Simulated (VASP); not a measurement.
# SiO2 in VASP: notebook

Runs on SiO2. Level: PBE. Tasks: single point.

All numbers are computed with VASP 6.6.1; they aren't measurements. Logs are shortened: lines on timing, memory, paths and dates and some standing lists are left out, and cuts for length are marked.

## Step 1: The cell of the first run

The structure is trigonal, space group P3_121 (No. 152). Conventional cell: a = 5.022 Å, b = 5.022 Å, c = 5.510 Å, α = 90.00°, β = 90.00°, γ = 120.00°. Si (site symmetry 2) has 4 O at 1.63 Å within 2.2 Å. O (site symmetry 1) has 2 Si at 1.63 Å within 2.2 Å.

## Step 2: Single point, PBE

The input, INCAR:

```
PREC = Accurate
ENCUT = 600
EDIFF = 1E-6
ISMEAR = 0
SIGMA = 0.05
LREAL = False
LASPH = True
NELM = 120
ALGO = Normal
ISIF = 2
LWAVE = False
LCHARG = False
GGA = PE
NBANDS = 34
GGA_COMPAT = False
```

The input, KPOINTS:

```
regular mesh
0
Gamma
  6 6 4
```

The input, POSCAR:

```
SiO2
1.0
    5.0216032327      0.0000000000      0.0000000000
   -2.5108016163      4.3488359672      0.0000000000
    0.0000000000      0.0000000000      5.5097042161
Si O
3 6
Direct
    0.4766091254      0.0000000000      0.3333333333
    0.0000000000      0.4766091254      0.6666666667
    0.5233908746      0.5233908746      0.0000000000
    0.4145274495      0.2557006013      0.2053852372
    0.7442993987      0.1588268482      0.5387185705
    0.8411731518      0.5854725505      0.8720519039
    0.2557006013      0.4145274495      0.7946147628
    0.1588268482      0.7442993987      0.4612814295
    0.5854725505      0.8411731518      0.1279480961
```

Potentials or basis: VASP PAW PBE potentials, release 64 (Si, O).

The run is started by

```sh
$ cat potpaw_PBE.64/Si/POTCAR potpaw_PBE.64/O/POTCAR > POTCAR
$ mpirun -np 1 vasp_std > vasp.out
```

OUTCAR:

```text
PREC = Accurate
   ENCUT = 600
   EDIFF = 1E-6
   ISMEAR = 0
   LREAL = False
   LASPH = True
   NELM = 120
   ISIF = 2
   GGA = PE

 ion  position               nearest neighbor table
   1  0.477  0.000  0.333-   4 1.63   8 1.63   9 1.63   5 1.63   3 3.12   3 3.12   2 3.12   2 3.12

   2  0.000  0.477  0.667-   7 1.63   5 1.63   8 1.63   6 1.63   3 3.12   3 3.12   1 3.12   1 3.12

   3  0.523  0.523  0.000-   9 1.63   6 1.63   4 1.63   7 1.63   1 3.12   1 3.12   2 3.12   2 3.12

   4  0.415  0.256  0.205-   1 1.63   3 1.63
   5  0.744  0.159  0.539-   2 1.63   1 1.63
   6  0.841  0.585  0.872-   3 1.63   2 1.63
   7  0.256  0.415  0.795-   2 1.63   3 1.63
   8  0.159  0.744  0.461-   1 1.63   2 1.63
   9  0.585  0.841  0.128-   3 1.63   1 1.63

  LATTYP: Found a hexagonal cell.
 ALAT       =     5.0216032327
 C/A-ratio  =     1.0972002288

  Lattice vectors:

 A1 = (   5.0216032327,   0.0000000000,   0.0000000000)
 A2 = (  -2.5108016163,   4.3488359672,   0.0000000000)
 A3 = (   0.0000000000,   0.0000000000,   5.5097042161)

Analysis of symmetry for initial positions (statically):
=====================================================================
 Subroutine PRICEL returns:
 Original cell was already a primitive cell.

 Routine SETGRP: Setting up the symmetry group for a
 hexagonal supercell.

 Subroutine GETGRP returns: Found  6 space group operations
 (whereof  2 operations were pure point group operations)
 out of a pool of 24 trial point group operations.

The static configuration has the point symmetry C_2 .
 The point group associated with its full space group is D_3 .

Analysis of symmetry for dynamics (positions and initial velocities):
=====================================================================
 Subroutine PRICEL returns:
 Original cell was already a primitive cell.

 Routine SETGRP: Setting up the symmetry group for a
 hexagonal supercell.

 Subroutine GETGRP returns: Found  6 space group operations
 (whereof  2 operations were pure point group operations)
 out of a pool of 24 trial point group operations.

The dynamic configuration has the point symmetry C_2 .
 The point group associated with its full space group is D_3 .

 Subroutine INISYM returns: Found  6 space group operations
 (whereof  2 operations are pure point group operations),
 and found     1 'primitive' translations

----------------------------------------------------------------------------------------

                                     Primitive cell

  volume of cell :     120.3216

  direct lattice vectors                    reciprocal lattice vectors
     5.021603233  0.000000000  0.000000000     0.199139588  0.114973295  0.000000000
    -2.510801616  4.348835967  0.000000000     0.000000000  0.229946590  0.000000000
     0.000000000  0.000000000  5.509704216     0.000000000  0.000000000  0.181497946

  length of vectors
     5.021603233  5.021603233  5.509704216     0.229946590  0.229946590  0.181497946

  position of ions in fractional coordinates (direct lattice)
     0.476609125  0.000000000  0.333333333
     1.000000000  0.476609125  0.666666667
     0.523390875  0.523390875  0.000000000
     0.414527449  0.255700601  0.205385237
     0.744299399  0.158826848  0.538718571
     0.841173152  0.585472551  0.872051904
     0.255700601  0.414527449  0.794614763
     0.158826848  0.744299399  0.461281429
     0.585472551  0.841173152  0.127948096

  ion indices of the primitive-cell ions
   primitive index   ion index
                 1           1
                 2           2
                 3           3
                 4           4
                 5           5
                 6           6
                 7           7
                 8           8
                 9           9

----------------------------------------------------------------------------------------

 KPOINTS: regular mesh

Automatic generation of k-mesh.
 Grid dimensions read from file:
 generate k-points for:    6    6    4

 Generating k-lattice:

  Cartesian coordinates                     Fractional coordinates (reciprocal lattice)
     0.033189931  0.019162216  0.000000000     0.166666667 -0.000000000  0.000000000
     0.000000000  0.038324432  0.000000000     0.000000000  0.166666667  0.000000000
     0.000000000  0.000000000  0.045374487     0.000000000  0.000000000  0.250000000

  Length of vectors
     0.038324432  0.038324432  0.045374487

  Shift w.r.t. Gamma in fractional coordinates (k-lattice)
     0.000000000  0.000000000  0.000000000

 Subroutine IBZKPT returns following result:
 ===========================================

 Found     24 irreducible k-points:

 Following reciprocal coordinates:
            Coordinates               Weight
  0.000000  0.000000  0.000000      1.000000
  0.166667  0.000000  0.000000      6.000000
  0.333333  0.000000  0.000000      6.000000
  0.500000 -0.000000  0.000000      3.000000
  0.166667  0.166667  0.000000      6.000000
  0.333333  0.166667  0.000000     12.000000
[... 16 lines left out ...]
  0.333333  0.166667  0.500000     12.000000
  0.333333  0.333333  0.500000      2.000000
   k-points           NKPTS =     24   k-points in BZ     NKDIM =     24   number of bands    NBANDS=     34
   number of dos      NEDOS =    301   number of ions     NIONS =      9
   total plane-waves  NPLWV =  76800
   dimension x,y,z NGX =    40 NGY =   40 NGZ =   48
   dimension x,y,z NGXF=    80 NGYF=   80 NGZF=   96
   ions per type =               3   6
   NGX,Y,Z   is equivalent  to a cutoff of  13.24, 13.24, 14.48 a.u.
   NGXF,Y,Z  is equivalent  to a cutoff of  26.48, 26.48, 28.97 a.u.
 SYSTEM =  unknown system
   PREC   = accura    normal or accurate (medium, high low for compatibility)
   ISTART =      0    job   : 0-new  1-cont  2-samecut
   ICHARG =      2    charge: 1-file 2-atom 10-const
   ISPIN  =      1    spin polarized calculation?
   LNONCOLLINEAR =      F non collinear calculations
   LSORBIT =      F    spin-orbit coupling
   LASPH  =      T    aspherical Exc in radial PAW
   ENCUT  =  600.0 eV  44.10 Ry    6.64 a.u.  10.03 10.03 11.00*2*pi/ulx,y,z
   NELM   =    120;   NELMIN=  2; NELMDL= -5     # of ELM steps
   EDIFF  = 0.1E-05   stopping-criterion for ELM
   LREAL  =      F    real-space projection
   EDIFFG = 0.1E-04   stopping-criterion for IOM
   NSW    =      0    number of steps for IOM
   IBRION =     -1    ionic relax: 0-MD 1-quasi-New 2-CG
   NFREE  =      0    steps in history (QN), initial steepest desc. (CG)
   ISIF   =      2    stress and relaxation
   ISYM   =      2    0-nonsym 1-usesym 2-fastsym
   POTIM  = 0.5000    time-step for ionic-motion
   TEBEG  =    0.0;   TEEND  =   0.0 temperature during run
   PSTRESS=    0.0 pullay stress
   NELECT =      48.0000    total number of electrons
   NUPDOWN=      -1.0000    fix difference up-down
   EMIN   =  10.00;   EMAX   =-10.00  energy-range for DOS
   EFERMI =   0.00;   METHOD = LEGACY
   ISMEAR =     0;   SIGMA  =   0.05  broadening in eV -4-tet -1-fermi 0-gaus
   EFERMI_NEDOS =   21; number of points for ismear=-14 and -15
   IALGO  =     38    algorithm
   IMIX   =      4    mixing-type and parameters
     AMIX     =   0.40;   BMIX     =  1.00
     AMIX_MAG =   1.60;   BMIX_MAG =  1.00
  volume/ion in A,a.u.               =      13.37        90.22
  Fermi-wavevector in a.u.,A,eV,Ry     =   1.205149  2.277401 19.760879  1.452384
  Thomas-Fermi vector in A             =   2.340853
   LORBIT       =      0    0 simple, 1 ext, 2 COOP (PROOUT), +10 PAW based schemes
   GGA     = PE    functional components
   LHFCALC =     F    Hartree Fock is set to
   AEXX    =    0.0000 exact exchange contribution
   IVDW    =     0    specifies the selected vdW correction
   LEPSILON=     F    determine dielectric tensor
   LRPA    =     F    only Hartree local field effects (RPA)
 non-spin polarized calculation
 Gauss-broadening in eV      SIGMA  =   0.05
  energy-cutoff  :      600.00
  volume of cell :      120.32
 maximum number of plane-waves:      4044
   NGX = 21   NGY = 21   NGZ = 23

 number of electron      47.9999996 magnetization

 Free energy of the ion-electron system (eV)
  ---------------------------------------------------
  ext. energy  EPLUGINS =         0.00000000
  ---------------------------------------------------
  free energy    TOTEN  =       -71.16851210 eV

  energy without entropy =      -71.16851210  energy(sigma->0) =      -71.16851210

 E-fermi :   0.9429     XC(G=0):  -8.8952

 val. band max:        0.6276138214   @ k =   0.3333   0.3333   0.0000
 cond. band min:       6.3083923141   @ k =   0.0000   0.0000   0.0000
 fundamental gap:      5.6807784927
 Fermi energy:         0.9429176952

 k-point     1 :       0.0000    0.0000    0.0000
  band No.  band energies     occupation
      1     -18.6138      2.00000
      2     -17.1750      2.00000
      3     -17.1750      2.00000
      4     -16.5787      2.00000
      5     -16.5412      2.00000
      6     -16.5412      2.00000
[... 26 lines left out ...]
     33      13.2380      0.00000
     34      13.2430      0.00000

 k-point     2 :       0.1667    0.0000    0.0000
  band No.  band energies     occupation
      1     -18.5385      2.00000
      2     -17.2675      2.00000
      3     -17.1665      2.00000
      4     -16.5903      2.00000
      5     -16.5540      2.00000
      6     -16.5468      2.00000
[... 26 lines left out ...]
     33      12.8974      0.00000
     34      13.1006      0.00000
[... 775 lines left out ...]
     33      11.7104      0.00000
     34      12.2578      0.00000

 k-point    24 :       0.3333    0.3333    0.5000
  band No.  band energies     occupation
      1     -18.0899      2.00000
      2     -17.4700      2.00000
      3     -17.4700      2.00000
      4     -16.6282      2.00000
      5     -16.5817      2.00000
      6     -16.5817      2.00000
[... 26 lines left out ...]
     33      12.0603      0.00000
     34      12.0710      0.00000

------------------------ aborting loop because EDIFF is reached ----------------------------------------

  FORCE on cell =-STRESS in cart. coord.  units (eV):
  Direction    XX          YY          ZZ          XY          YZ          ZX
  --------------------------------------------------------------------------------------
  -------------------------------------------------------------------------------------
  Total       -0.1574992     -0.1574992     -0.1265173     -0.0000000     -0.0000000     -0.0000000
  in kB       -2.0972266     -2.0972266     -1.6846780     -0.0000000     -0.0000000     -0.0000000
  external PRESSURE =      -1.9597104 kB  Pullay stress =       0.0000000 kB

 VOLUME and BASIS-vectors are now :
 -----------------------------------------------------------------------------
  energy-cutoff  :      600.00
  volume of cell :      120.32
      direct lattice vectors                 reciprocal lattice vectors
     5.021603233  0.000000000  0.000000000     0.199139588  0.114973295  0.000000000
    -2.510801616  4.348835967  0.000000000     0.000000000  0.229946590  0.000000000
     0.000000000  0.000000000  5.509704216     0.000000000  0.000000000  0.181497946

 POSITION                                       TOTAL-FORCE (eV/Angst)
 -----------------------------------------------------------------------------------
      2.39334      0.00000      1.83657        -0.015737      0.000000     -0.000000
     -1.19667      2.07269      3.67314         0.007868     -0.013628     -0.000000
      1.31413      2.27614      0.00000         0.007868      0.013628     -0.000000
      1.43958      1.11200      1.13161         0.013332      0.002173     -0.005948
      3.33879      0.69071      2.96818        -0.008547      0.010459     -0.005948
      2.75403      2.54612      4.80475        -0.004784     -0.012632     -0.005948
      0.24323      1.80271      4.37809        -0.004784      0.012632      0.005948
     -1.07122      3.23684      2.54152         0.013332     -0.002173      0.005948
      0.82799      3.65812      0.70496        -0.008547     -0.010459      0.005948
 -----------------------------------------------------------------------------------
    total drift:                               -0.000001     -0.000003      0.000000

  FREE ENERGIE OF THE ION-ELECTRON SYSTEM (eV)
  ---------------------------------------------------
  free  energy   TOTEN  =       -71.1685120960 eV

  energy  without entropy=      -71.1685120960  energy(sigma->0) =      -71.16851210
```

Wall time 2.4 min (1 thread of Oxide Virtual Turin-like, shared host); peak memory 0.25 GiB.

What came out:

```yaml
Free_energy: -71.1685 eV
Pressure: -0.2 GPa
Largest_force: 0.016 eV/Å
Band_gap_on_the_k_mesh: 5.68 eV (least direct gap 6.01 eV)
```

Forces in eV/Å, atoms in the order of the input:
```
Si  -0.016  0.000  0.000
Si   0.008 -0.014  0.000
Si   0.008  0.014  0.000
O    0.013  0.002 -0.006
O   -0.009  0.010 -0.006
O   -0.005 -0.013 -0.006
O   -0.005  0.013  0.006
O    0.013 -0.002  0.006
O   -0.009 -0.010  0.006
```

Levels at points of the mesh, in eV from the valence-band top:
| k point | band 22 | band 23 | band 24 | band 25 | band 26 | band 27 |
| --- | --- | --- | --- | --- | --- | --- |
| (0.00, 0.00, 0.00) | -0.50 | -0.33 | -0.33 | 5.68 | 9.07 | 9.07 |
| (0.50, 0.00, 0.00) | -0.80 | -0.26 | -0.01 | 7.83 | 8.62 | 9.44 |
| (0.00, 0.00, 0.50) | -0.13 | -0.13 | -0.12 | 7.58 | 7.58 | 8.78 |
| (0.50, 0.00, 0.50) | -0.76 | -0.60 | -0.21 | 8.38 | 8.95 | 9.40 |

A k mesh can miss the band edges.

## Step 3: Single point, PBE (atoms displaced along a vibrational mode)

The input, INCAR:

```
  PREC = Accurate
  ENCUT = 600
  EDIFF = 1E-6
  ISMEAR = 0
  SIGMA = 0.05
  LREAL = False
  LASPH = True
  NELM = 120
  ALGO = Normal
  ISIF = 2
  LWAVE = False
  LCHARG = True
  GGA = PE
  LELF = True
  LVHAR = True
  NBANDS = 34
  GGA_COMPAT = False
```

KPOINTS is that of step 2.

The input, POSCAR:

```
SiO2
1.0
    5.0216032327      0.0000000000      0.0000000000
   -2.5108016163      4.3488359672      0.0000000000
    0.0000000000      0.0000000000      5.5097042161
Si O
3 6
Direct
    0.4789236887      0.0045682323      0.3320983369
    0.0022515171      0.4745196507      0.6672753519
    0.5190477309      0.5213644461      0.0006263112
    0.4146258088      0.2656736424      0.2161296360
    0.7597598371      0.1613627067      0.5266650436
    0.8338343285      0.5726463299      0.8733610320
    0.2499719735      0.4015790695      0.7961406140
    0.1687458849      0.7540717867      0.4718972363
    0.5726708192      0.8438724363      0.1158064382
```

Potentials or basis: VASP PAW PBE potentials, release 64 (Si, O).

The run is started by

```sh
$ cat potpaw_PBE.64/Si/POTCAR potpaw_PBE.64/O/POTCAR > POTCAR
$ mpirun -np 1 vasp_std > vasp.out
```

It took 6.5 min on 1 thread of Oxide Virtual Turin-like, shared host; peak memory 0.4 GiB.

Results (log left out):

```
Free energy            : -71.1522 eV
Pressure               : -0.6 GPa
Largest force          : 0.117 eV/Å
Band gap on the k mesh : 5.61 eV (least direct gap 5.92 eV)
```

Forces on the atoms (eV/Å):
```
Si   0.006 -0.026  0.011
Si  -0.026 -0.012 -0.034
Si   0.019  0.040  0.021
O    0.061 -0.024 -0.077
O   -0.097  0.026  0.012
O   -0.003  0.026 -0.027
O   -0.011  0.064  0.015
O    0.023 -0.050 -0.025
O    0.028 -0.044  0.104
```

Stress tensor (GPa, compression positive):
```
-0.51  0.80  1.18
 0.80 -0.73 -0.03
 1.18 -0.03 -0.65
```

Levels at points of the mesh, in eV from the valence-band top:
| k point | band 21 | band 22 | band 23 | band 24 | band 25 | band 26 | band 27 | band 28 |
| --- | --- | --- | --- | --- | --- | --- | --- | --- |
| (0.00, 0.00, 0.00) | -0.95 | -0.59 | -0.40 | -0.30 | 5.61 | 9.00 | 9.04 | 9.25 |
| (0.50, 0.00, 0.00) | -1.07 | -0.81 | -0.31 | -0.13 | 7.73 | 8.55 | 9.30 | 9.51 |
| (0.00, 0.50, 0.00) | -1.06 | -0.84 | -0.31 | -0.05 | 7.76 | 8.57 | 9.35 | 9.47 |
| (0.50, 0.50, 0.00) | -1.05 | -0.86 | -0.30 | 0.00 | 7.78 | 8.56 | 9.39 | 9.45 |
| (0.00, 0.00, 0.50) | -1.17 | -0.26 | -0.17 | -0.10 | 7.46 | 7.56 | 8.74 | 9.40 |
| (0.50, 0.00, 0.50) | -0.89 | -0.85 | -0.64 | -0.26 | 8.21 | 8.92 | 9.34 | 9.55 |
| (0.00, 0.50, 0.50) | -0.88 | -0.79 | -0.64 | -0.25 | 8.30 | 8.86 | 9.32 | 9.51 |
| (0.50, 0.50, 0.50) | -0.92 | -0.73 | -0.63 | -0.24 | 8.37 | 8.82 | 9.35 | 9.54 |

Caveat: the cell differs from its parent crystal (atoms displaced along a vibrational mode). A k mesh can miss the band edges.
